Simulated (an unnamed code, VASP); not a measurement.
## One calculation of HgTe, two programs

Contents of POSCAR:

```
HgTe
1.0
    0.0000000000      3.3610277735      3.3610277735
    3.3610277735      0.0000000000      3.3610277735
    3.3610277735      3.3610277735      0.0000000000
Hg Te
1 1
Direct
    0.0000000000      0.0000000000      0.0000000000
    0.2500000000      0.2500000000      0.2500000000
```

The input INCAR.step1:

```
PREC = Accurate
ENCUT = 520
ISMEAR = 0
SIGMA = 0.05
LREAL = F
LASPH = T
NELM = 80
NBANDS = 16
GGA = PE
ALGO = Normal
EDIFF = 1E-4
LWAVE = T
LCHARG = F
```

File INCAR.step2:

```
PREC = Accurate
ENCUT = 520
EDIFF = 1E-7
ISMEAR = 0
SIGMA = 0.05
LREAL = F
LASPH = T
NELM = 80
ALGO = Normal
ISIF = 2
LWAVE = F
LCHARG = T
METAGGA = R2SCAN
LMIXTAU = T
LELF = T
LVHAR = T
NBANDS = 16
ISTART = 1
```

KPOINTS

```
regular mesh
0
Gamma
  10 10 10
```

Input for the unnamed code:

```yaml
crystal:
  lattice:
    - [0.0, 3.3610277735, 3.3610277735]
    - [3.3610277735, 0.0, 3.3610277735]
    - [3.3610277735, 3.3610277735, 0.0]
  atoms:
    - { symbol: Hg, position: [0.0, 0.0, 0.0] }
    - { symbol: Te, position: [0.25, 0.25, 0.25] }
basis:
  ecutwfc: 500
  ecutrho_ratio: 4
kpoints:
  mp_grid: { grid: [10, 10, 10] }
hamiltonian:
  xc: r2scan
scf:
  occupations: { method: gaussian, width: 0.05 }
output:
  forces: true
  stress: true
  eigenvalues: true
```

Alike in both runs: task single point; functional r2SCAN; k mesh 10 × 10 × 10; occupations gaussian, width 0.05 eV; no spin polarisation.

|  | VASP | unnamed code |
| --- | --- | --- |
| version | VASP 6.6.1 | unnamed code |
| potentials or method | VASP PAW PBE potentials, release 64 (Hg, Te) | scalar-relativistic, plane waves, PAW |
| plane-wave cutoff (eV) | 520 | 500 |
| valence electrons in the cell | 18 | 36 |

The unnamed code gave:

| Item | Value |
| --- | --- |
| gap on the k mesh at the Fermi level (eV) | none |
| pressure (GPa) | -2.3 |

Task: What did VASP give for the same quantities?

Result: gap on the k mesh at the Fermi level (eV): none; pressure (GPa): -2.2.

VASP's potentials were made for PBE, not for r2SCAN. A gap of «none» marks a metal or a gap that the smearing closes. VASP's potentials hold 18 valence electrons a cell and the unnamed code's 36, so a difference there can come from the potentials and not from the codes.

Neither program's run includes spin-orbit coupling.

How long it took:

|  | unnamed code | VASP |
| --- | --- | --- |
| wall time | 7.4 s | not given |
| run on | 2 threads | 1 core |
| processor | Arm Neoverse V2 | Intel Xeon Platinum 8488C (Sapphire Rapids) |
| launch command | `dft run input.yaml --threads 2 --pin off --max-ram 2662MiB --backend cpu --events-out ev --progress --plain --runs-dir out` | `mpirun -np 1 vasp_std > vasp.out` |

Each time is that of a single run on a shared host, so it is rough. A run may also have computed things that aren't shown. The unnamed code was a development build.
